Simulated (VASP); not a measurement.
# CoIrC4N4 (P-43m) in VASP: notebook

CoIrC4N4 is run at these levels: PBE; tasks: single point.

Everything below comes from runs of VASP 6.6.1. Logs are shortened: lines on timing, memory, paths and dates and some standing lists are left out, and cuts for length are marked.

### Step 1. The cell of the first run

It takes space group P-43m (No. 215, cubic). Conventional cell: a = 5.796 Å, b = 5.796 Å, c = 5.796 Å, α = 90.00°, β = 90.00°, γ = 90.00°. Within 2.5 Å of Co (site symmetry -43m) lie 4 C at 1.87 Å. Within 2.6 Å of Ir (site symmetry -43m) lie 4 N at 1.97 Å. Within 1.6 Å of C (site symmetry 3m) lie 1 N at 1.18 Å. N (site symmetry 3m) has 1 C at 1.18 Å within 1.6 Å.

### Step 2. Single point, PBE, collinear spin, ferromagnetic start

Input file INCAR:

```
SYSTEM = CoIrC4N4
PREC     = Accurate       ! precision mode
ENCUT    = 600            ! plane-wave cutoff, eV
EDIFF    = 1E-6           ! SCF threshold, eV
ISMEAR   = 0              ! smearing method
SIGMA    = 0.1            ! smearing width, eV
LREAL    = .False.        ! projectors in reciprocal space
LASPH    = .True.         ! aspherical terms in the spheres
NELM     = 200            ! most SCF steps
ALGO     = Normal         ! electronic algorithm
ISIF     = 2              ! what is computed and relaxed
LWAVE    = .False.        ! write WAVECAR
LCHARG   = .False.        ! write CHGCAR
ISPIN    = 2              ! spin polarisation
MAGMOM   = 3 1 0 0 0 0 0 0 0 0 ! initial moments
LORBIT   = 11             ! projections on sites
LMAXMIX  = 4              ! l up to which the mixer works
GGA      = PE             ! functional
NBANDS   = 42             ! bands
GGA_COMPAT= .False.
```

Input file KPOINTS:

```
Automatic mesh
0
Gamma
  4 4 4
  0 0 0
```

Input file POSCAR:

```
CoIrC4N4
1.0
    5.7958410372      0.0000000000      0.0000000000
    0.0000000000      5.7958410372      0.0000000000
    0.0000000000      0.0000000000      5.7958410372
Co Ir C N
1 1 4 4
Direct
    0.0000000000      0.0000000000      0.0000000000
    0.5000000000      0.5000000000      0.5000000000
    0.1861851859      0.1861851859      0.1861851859
    0.1861851859      0.8138148141      0.8138148141
    0.8138148141      0.1861851859      0.8138148141
    0.8138148141      0.8138148141      0.1861851859
    0.3041865122      0.3041865122      0.3041865122
    0.3041865122      0.6958134878      0.6958134878
    0.6958134878      0.3041865122      0.6958134878
    0.6958134878      0.6958134878      0.3041865122
```

Potentials or basis: VASP PAW PBE potentials, release 64 (Co, Ir, C, N).

Command:

```console
> cat potpaw_PBE.64/Co/POTCAR potpaw_PBE.64/Ir/POTCAR potpaw_PBE.64/C/POTCAR potpaw_PBE.64/N/POTCAR > POTCAR
> mpirun -np 1 vasp_std > vasp.out
```

OUTCAR:

```text
SYSTEM = CoIrC4N4
   PREC = Accurate
   ENCUT = 600
   EDIFF = 1E-6
   ISMEAR = 0
   LREAL = .False.
   LASPH = .True.
   NELM = 200
   ISIF = 2
   ISPIN = 2
   LORBIT = 11
   GGA = PE

 ion  position               nearest neighbor table
   1  0.000  0.000  0.000-   3 1.87   4 1.87   5 1.87   6 1.87
   2  0.500  0.500  0.500-   7 1.97   8 1.97   9 1.97  10 1.97
   3  0.186  0.186  0.186-   7 1.18   1 1.87
   4  0.186  0.814  0.814-   8 1.18   1 1.87
   5  0.814  0.186  0.814-   9 1.18   1 1.87
   6  0.814  0.814  0.186-  10 1.18   1 1.87
   7  0.304  0.304  0.304-   3 1.18   2 1.97
   8  0.304  0.696  0.696-   4 1.18   2 1.97
   9  0.696  0.304  0.696-   5 1.18   2 1.97
  10  0.696  0.696  0.304-   6 1.18   2 1.97

  LATTYP: Found a simple cubic cell.
 ALAT       =     5.7958410372

  Lattice vectors:

 A1 = (   5.7958410372,   0.0000000000,   0.0000000000)
 A2 = (   0.0000000000,   5.7958410372,   0.0000000000)
 A3 = (   0.0000000000,   0.0000000000,   5.7958410372)

Analysis of symmetry for initial positions (statically):
=====================================================================
 Subroutine PRICEL returns:
 Original cell was already a primitive cell.

 Routine SETGRP: Setting up the symmetry group for a
 simple cubic supercell.

 Subroutine GETGRP returns: Found 24 space group operations
 (whereof 24 operations were pure point group operations)
 out of a pool of 48 trial point group operations.

The static configuration has the point symmetry T_d .

Analysis of symmetry for dynamics (positions and initial velocities):
=====================================================================
 Subroutine PRICEL returns:
 Original cell was already a primitive cell.

 Routine SETGRP: Setting up the symmetry group for a
 simple cubic supercell.

 Subroutine GETGRP returns: Found 24 space group operations
 (whereof 24 operations were pure point group operations)
 out of a pool of 48 trial point group operations.

The dynamic configuration has the point symmetry T_d .

Analysis of structural, dynamic, and magnetic symmetry:
=====================================================================
 Subroutine PRICEL returns:
 Original cell was already a primitive cell.

 Routine SETGRP: Setting up the symmetry group for a
 simple cubic supercell.

 Subroutine GETGRP returns: Found 24 space group operations
 (whereof 24 operations were pure point group operations)
 out of a pool of 48 trial point group operations.

The overall configuration has the point symmetry T_d .

 Subroutine INISYM returns: Found 24 space group operations
 (whereof 24 operations are pure point group operations),
 and found     1 'primitive' translations

----------------------------------------------------------------------------------------

                                     Primitive cell

  volume of cell :     194.6926

  direct lattice vectors                    reciprocal lattice vectors
     5.795841037  0.000000000  0.000000000     0.172537513  0.000000000  0.000000000
     0.000000000  5.795841037  0.000000000     0.000000000  0.172537513  0.000000000
     0.000000000  0.000000000  5.795841037     0.000000000  0.000000000  0.172537513

  length of vectors
     5.795841037  5.795841037  5.795841037     0.172537513  0.172537513  0.172537513

  position of ions in fractional coordinates (direct lattice)
     0.000000000  0.000000000  0.000000000
     0.500000000  0.500000000  0.500000000
     0.186185186  0.186185186  0.186185186
     0.186185186  0.813814814  0.813814814
     0.813814814  0.186185186  0.813814814
     0.813814814  0.813814814  0.186185186
     0.304186512  0.304186512  0.304186512
     0.304186512  0.695813488  0.695813488
     0.695813488  0.304186512  0.695813488
     0.695813488  0.695813488  0.304186512

  ion indices of the primitive-cell ions
   primitive index   ion index
                 1           1
                 2           2
                 3           3
                 4           4
                 5           5
                 6           6
                 7           7
                 8           8
                 9           9
                10          10

----------------------------------------------------------------------------------------

 KPOINTS: Automatic mesh

Automatic generation of k-mesh.
 Grid dimensions read from file:
 generate k-points for:    4    4    4

 Generating k-lattice:

  Cartesian coordinates                     Fractional coordinates (reciprocal lattice)
     0.043134378  0.000000000  0.000000000     0.250000000  0.000000000  0.000000000
     0.000000000  0.043134378  0.000000000     0.000000000  0.250000000  0.000000000
     0.000000000  0.000000000  0.043134378     0.000000000  0.000000000  0.250000000

  Length of vectors
     0.043134378  0.043134378  0.043134378

  Shift w.r.t. Gamma in fractional coordinates (k-lattice)
     0.000000000  0.000000000  0.000000000

 Subroutine IBZKPT returns following result:
 ===========================================

 Found     10 irreducible k-points:

 Following reciprocal coordinates:
            Coordinates               Weight
  0.000000  0.000000  0.000000      1.000000
  0.250000  0.000000  0.000000      6.000000
  0.500000  0.000000  0.000000      3.000000
  0.250000  0.250000  0.000000     12.000000
  0.500000  0.250000  0.000000     12.000000
  0.500000  0.500000  0.000000      3.000000
  0.250000  0.250000  0.250000      8.000000
  0.500000  0.250000  0.250000     12.000000
  0.500000  0.500000  0.250000      6.000000
  0.500000  0.500000  0.500000      1.000000
   k-points           NKPTS =     10   k-points in BZ     NKDIM =     10   number of bands    NBANDS=     42
   number of dos      NEDOS =    301   number of ions     NIONS =     10
   total plane-waves  NPLWV = 110592
   dimension x,y,z NGX =    48 NGY =   48 NGZ =   48
   dimension x,y,z NGXF=    96 NGYF=   96 NGZF=   96
   ions per type =               1   1   4   4
   NGX,Y,Z   is equivalent  to a cutoff of  13.77, 13.77, 13.77 a.u.
   NGXF,Y,Z  is equivalent  to a cutoff of  27.54, 27.54, 27.54 a.u.
 SYSTEM =  CoIrC4N4
   PREC   = accura    normal or accurate (medium, high low for compatibility)
   ISTART =      0    job   : 0-new  1-cont  2-samecut
   ICHARG =      2    charge: 1-file 2-atom 10-const
   ISPIN  =      2    spin polarized calculation?
   LNONCOLLINEAR =      F non collinear calculations
   LSORBIT =      F    spin-orbit coupling
   LASPH  =      T    aspherical Exc in radial PAW
   ENCUT  =  600.0 eV  44.10 Ry    6.64 a.u.  11.58 11.58 11.58*2*pi/ulx,y,z
   NELM   =    200;   NELMIN=  2; NELMDL= -5     # of ELM steps
   EDIFF  = 0.1E-05   stopping-criterion for ELM
   LREAL  =      F    real-space projection
[... 7 lines left out ...]
   TEBEG  =    0.0;   TEEND  =   0.0 temperature during run
   PSTRESS=    0.0 pullay stress
   NELECT =      54.0000    total number of electrons
   NUPDOWN=      -1.0000    fix difference up-down
   EMIN   =  10.00;   EMAX   =-10.00  energy-range for DOS
   EFERMI =   0.00;   METHOD = LEGACY
   ISMEAR =     0;   SIGMA  =   0.10  broadening in eV -4-tet -1-fermi 0-gaus
   EFERMI_NEDOS =   21; number of points for ismear=-14 and -15
   IALGO  =     38    algorithm
   IMIX   =      4    mixing-type and parameters
     AMIX     =   0.40;   BMIX     =  1.00
     AMIX_MAG =   1.60;   BMIX_MAG =  1.00
  volume/ion in A,a.u.               =      19.47       131.39
  Fermi-wavevector in a.u.,A,eV,Ry     =   1.067635  2.017538 15.508537  1.139845
  Thomas-Fermi vector in A             =   2.203258
   LORBIT       =     11    0 simple, 1 ext, 2 COOP (PROOUT), +10 PAW based schemes
   GGA     = PE    functional components
   LHFCALC =     F    Hartree Fock is set to
   AEXX    =    0.0000 exact exchange contribution
   IVDW    =     0    specifies the selected vdW correction
   LEPSILON=     F    determine dielectric tensor
   LRPA    =     F    only Hartree local field effects (RPA)
 spin polarized calculation
 Gauss-broadening in eV      SIGMA  =   0.10
  energy-cutoff  :      600.00
  volume of cell :      194.69
 maximum number of plane-waves:      6530
 NGX is ok and might be reduce to    48

 number of electron      54.0000008 magnetization      -0.0102217

 number of electron      54.0000008 magnetization       0.0001720

 Free energy of the ion-electron system (eV)
  ---------------------------------------------------
  ext. energy  EPLUGINS =         0.00000000
  ---------------------------------------------------
  free energy    TOTEN  =       -78.71679354 eV

  energy without entropy =      -78.71675655  energy(sigma->0) =      -78.71677505

 E-fermi :  -0.1173     XC(G=0):  -7.5478

 val. band max:       -0.3332280554   @ k =   0.5000   0.0000   0.0000
 cond. band min:       0.1256592497   @ k =   0.5000   0.2500   0.0000
 fundamental gap:      0.4588873051
 Fermi energy:        -0.1172912544

 spin component 1

 k-point     1 :       0.0000    0.0000    0.0000
  band No.  band energies     occupation
      1     -18.4042      1.00000
      2     -18.2399      1.00000
      3     -18.2399      1.00000
      4     -18.2398      1.00000
      5      -9.5558      1.00000
      6      -8.7162      1.00000
[... 31 lines left out ...]
     38       4.7735      0.00000
     39       4.7735      0.00000
[... 376 lines left out ...]
     38       4.7944      0.00000
     39       6.5990      0.00000
 Fermi energy:        -0.1172912544

 spin component 2

 k-point     1 :       0.0000    0.0000    0.0000
  band No.  band energies     occupation
      1     -18.4370      1.00000
      2     -18.2711      1.00000
      3     -18.2711      1.00000
      4     -18.2711      1.00000
      5      -9.7283      1.00000
      6      -9.0065      1.00000
[... 31 lines left out ...]
     38       4.7138      0.00000
     39       4.7139      0.00000
[... 376 lines left out ...]
     38       4.8255      0.00000
     39       5.9377      0.00000
 [bands above 39 left out]

------------------------ aborting loop because EDIFF is reached ----------------------------------------

  FORCE on cell =-STRESS in cart. coord.  units (eV):
  Direction    XX          YY          ZZ          XY          YZ          ZX
  --------------------------------------------------------------------------------------
  -------------------------------------------------------------------------------------
  Total        0.3869239      0.3869239      0.3869239      0.0000000      0.0000000      0.0000000
  in kB        3.1841006      3.1841006      3.1841006      0.0000000      0.0000000      0.0000000
  external PRESSURE =       3.1841006 kB  Pullay stress =       0.0000000 kB

 VOLUME and BASIS-vectors are now :
 -----------------------------------------------------------------------------
  energy-cutoff  :      600.00
  volume of cell :      194.69
      direct lattice vectors                 reciprocal lattice vectors
     5.795841037  0.000000000  0.000000000     0.172537513  0.000000000  0.000000000
     0.000000000  5.795841037  0.000000000     0.000000000  0.172537513  0.000000000
     0.000000000  0.000000000  5.795841037     0.000000000  0.000000000  0.172537513

 POSITION                                       TOTAL-FORCE (eV/Angst)
 -----------------------------------------------------------------------------------
      0.00000      0.00000      0.00000        -0.000000     -0.000000     -0.000000
      2.89792      2.89792      2.89792        -0.000000     -0.000000     -0.000000
      1.07910      1.07910      1.07910        -0.144729     -0.144729     -0.144729
      1.07910      4.71674      4.71674        -0.144729      0.144729      0.144729
      4.71674      1.07910      4.71674         0.144729     -0.144729      0.144729
      4.71674      4.71674      1.07910         0.144729      0.144729     -0.144729
      1.76302      1.76302      1.76302         0.088456      0.088456      0.088456
      1.76302      4.03282      4.03282         0.088456     -0.088456     -0.088456
      4.03282      1.76302      4.03282        -0.088456      0.088456     -0.088456
      4.03282      4.03282      1.76302        -0.088456     -0.088456      0.088456
 -----------------------------------------------------------------------------------
    total drift:                                0.000000      0.000000      0.000000

  FREE ENERGIE OF THE ION-ELECTRON SYSTEM (eV)
  ---------------------------------------------------
  free  energy   TOTEN  =       -78.7167935402 eV

  energy  without entropy=      -78.7167565511  energy(sigma->0) =      -78.71677505

 total charge

# of ion       s       p       d       tot
------------------------------------------
    1        0.517   0.760   7.236   8.514
    2        0.594   0.783   6.893   8.270
    3        0.956   1.595   0.000   2.552
    4        0.956   1.595   0.000   2.552
    5        0.956   1.595   0.000   2.552
    6        0.956   1.595   0.000   2.552
    7        1.282   2.593   0.000   3.875
    8        1.282   2.593   0.000   3.875
    9        1.282   2.593   0.000   3.875
   10        1.282   2.593   0.000   3.875
--------------------------------------------------
tot         10.063  18.298  14.129  42.490

 magnetization (x)

# of ion       s       p       d       tot
------------------------------------------
    1        0.008   0.127   1.511   1.645
    2       -0.011  -0.171  -1.223  -1.406
    3        0.005  -0.057   0.000  -0.052
    4        0.005  -0.057   0.000  -0.052
    5        0.005  -0.057   0.000  -0.052
    6        0.005  -0.057   0.000  -0.052
    7       -0.009   0.025   0.000   0.016
    8       -0.009   0.025   0.000   0.016
    9       -0.009   0.025   0.000   0.016
   10       -0.009   0.025   0.000   0.016
--------------------------------------------------
tot         -0.022  -0.170   0.287   0.096
```

Wall time 5.6 min (1 thread of Oxide Virtual Turin-like, shared host); peak memory 0.48 GiB.

Results:

| Quantity | Value |
| --- | --- |
| Free energy | -78.7168 eV |
| Pressure | 0.3 GPa |
| Largest force | 0.251 eV/Å |
| Band gap on the k mesh | 0.46 eV (least direct gap 0.67 eV) |
| Net moment | 0.00 μB per cell |
| Site moments | Co +1.65; Ir -1.41; C -0.05; N +0.02 μB |
| Valence electrons inside the program's atomic spheres | Co 8.51; Ir 8.27; C 2.55; N 3.88 |

Forces in eV/Å, atoms in the order of the input:
```
Co   0.000  0.000  0.000
Ir   0.000  0.000  0.000
C   -0.145 -0.145 -0.145
C   -0.145  0.145  0.145
C    0.145 -0.145  0.145
C    0.145  0.145 -0.145
N    0.088  0.088  0.088
N    0.088 -0.088 -0.088
N   -0.088  0.088 -0.088
N   -0.088 -0.088  0.088
```

Levels at points of the mesh, in eV from the valence-band top:
Spin up:
```
           k point  band 23  band 24  band 25  band 26  band 27  band 28  band 29  band 30  band 31  band 32
(0.00, 0.00, 0.00)    -1.15    -1.15    -1.15    -0.80    -0.80     0.46     0.46     0.46     4.68     4.68
(0.50, 0.00, 0.00)    -1.92    -1.26    -1.26    -1.12    -0.36     0.74     0.91     0.91     4.13     4.13
(0.50, 0.50, 0.00)    -1.91    -1.18    -1.18    -1.08    -0.40     0.71     0.89     0.89     4.17     4.17
(0.50, 0.50, 0.50)    -1.06    -1.06    -1.06    -0.68    -0.68     0.58     0.58     0.58     4.71     4.71
```
Spin down:
```
           k point  band 23  band 24  band 25  band 26  band 27  band 28  band 29  band 30  band 31  band 32
(0.00, 0.00, 0.00)    -0.73    -0.73    -0.73    -0.60    -0.60     0.53     0.53     0.53     4.77     4.79
(0.50, 0.00, 0.00)    -1.50    -1.16    -0.71    -0.71     0.00     0.68     0.83     0.83     4.36     4.36
(0.50, 0.50, 0.00)    -1.44    -1.17    -0.56    -0.56    -0.02     0.70     0.72     0.72     4.47     4.47
(0.50, 0.50, 0.50)    -0.53    -0.53    -0.52    -0.52    -0.52     0.51     0.51     0.51     4.88     4.88
```

Caveat: spin-orbit coupling is left out, which moves the levels of the heavy elements.

### Step 3. Single point, PBE, collinear spin, ferromagnetic start

This run uses another cell than the first one, of 20.36 Å³/atom.

Input file INCAR:

```
PREC = Accurate
ENCUT = 600
EDIFF = 1E-6
ISMEAR = 0
SIGMA = 0.1
LREAL = False
LASPH = True
NELM = 200
ALGO = Normal
ISIF = 2
LWAVE = False
LCHARG = False
ISPIN = 2
MAGMOM = 3 1 0 0 0 0 0 0 0 0
LORBIT = 11
LMAXMIX = 4
GGA = PE
NBANDS = 42
GGA_COMPAT = False
```

Input file KPOINTS:

```
regular mesh
0
Gamma
  4 4 4
```

Input file POSCAR:

```
CoIrC4N4
1.0
    5.8826218900      0.0000000000      0.0000000000
    0.0000000000      5.8826218900      0.0000000000
    0.0000000000      0.0000000000      5.8826218900
Co Ir C N
1 1 4 4
Direct
    0.0000000000      0.0000000000      0.0000000000
    0.5000000000      0.5000000000      0.5000000000
    0.1881440800      0.1881440800      0.1881440800
    0.1881440800      0.8118559200      0.8118559200
    0.8118559200      0.1881440800      0.8118559200
    0.8118559200      0.8118559200      0.1881440800
    0.3029738000      0.3029738000      0.3029738000
    0.3029738000      0.6970262000      0.6970262000
    0.6970262000      0.3029738000      0.6970262000
    0.6970262000      0.6970262000      0.3029738000
```

Potentials or basis: VASP PAW PBE potentials, release 64 (Co, Ir, C, N).

Command:

```console
> cat potpaw_PBE.64/Co/POTCAR potpaw_PBE.64/Ir/POTCAR potpaw_PBE.64/C/POTCAR potpaw_PBE.64/N/POTCAR > POTCAR
> mpirun -np 1 vasp_std > vasp.out
```

It took 10 min on 1 thread of Oxide Virtual Turin-like, shared host; peak memory 0.48 GiB.

It converged, with:

```yaml
Free_energy: -77.8707 eV
Pressure: -2.0 GPa
Largest_force: 3.253 eV/Å
Band_gap_on_the_k_mesh: zero (filled and empty bands overlap)
Net_moment: -0.01 μB per cell
Valence_electrons_inside_the_program's_atomic_spheres: Co 8.37; Ir 8.09; C 2.56; N 3.88
```

Forces on the atoms (eV/Å):
```
Co   0.000  0.000  0.000
Ir   0.000  0.000  0.000
C   -1.878 -1.878 -1.878
C   -1.878  1.878  1.878
C    1.878 -1.878  1.878
C    1.878  1.878 -1.878
N    1.800  1.800  1.800
N    1.800 -1.800 -1.800
N   -1.800  1.800 -1.800
N   -1.800 -1.800  1.800
```

Levels at points of the mesh, in eV from the Fermi level:
Spin up:
```csv
k point,band 23,band 24,band 25,band 26,band 27,band 28,band 29,band 30,band 31,band 32
"(0.00, 0.00, 0.00)",-0.70,-0.70,-0.57,-0.57,-0.57,0.12,0.12,0.12,4.61,4.61
"(0.50, 0.00, 0.00)",-1.43,-1.21,-0.71,-0.71,0.09,0.13,0.53,0.53,4.25,4.25
"(0.50, 0.50, 0.00)",-1.39,-1.22,-0.57,-0.57,0.11,0.12,0.43,0.43,4.35,4.35
"(0.50, 0.50, 0.50)",-0.65,-0.65,-0.36,-0.36,-0.36,0.08,0.08,0.08,4.72,4.72
```
Spin down:
| k point | band 25 | band 26 | band 27 | band 28 | band 29 | band 30 |
| --- | --- | --- | --- | --- | --- | --- |
| (0.00, 0.00, 0.00) | -0.57 | -0.57 | -0.57 | 0.12 | 0.12 | 0.12 |
| (0.50, 0.00, 0.00) | -0.71 | -0.71 | 0.09 | 0.13 | 0.53 | 0.53 |
| (0.50, 0.50, 0.00) | -0.58 | -0.58 | 0.10 | 0.12 | 0.43 | 0.43 |
| (0.50, 0.50, 0.50) | -0.36 | -0.36 | -0.36 | 0.08 | 0.08 | 0.08 |

Caveat: the moments typed at the start vanished in this run; spin-orbit coupling is left out, which moves the levels of the heavy elements; forces of over 1 eV/Å act on the atoms, so gaps and moduli don't describe the material at rest. With open d or f shells a metallic result of PBE can be an artefact of self-interaction; +U or a hybrid may open a gap.

The gap in the log of VASP goes by the Fermi energy; the results here count the filled bands.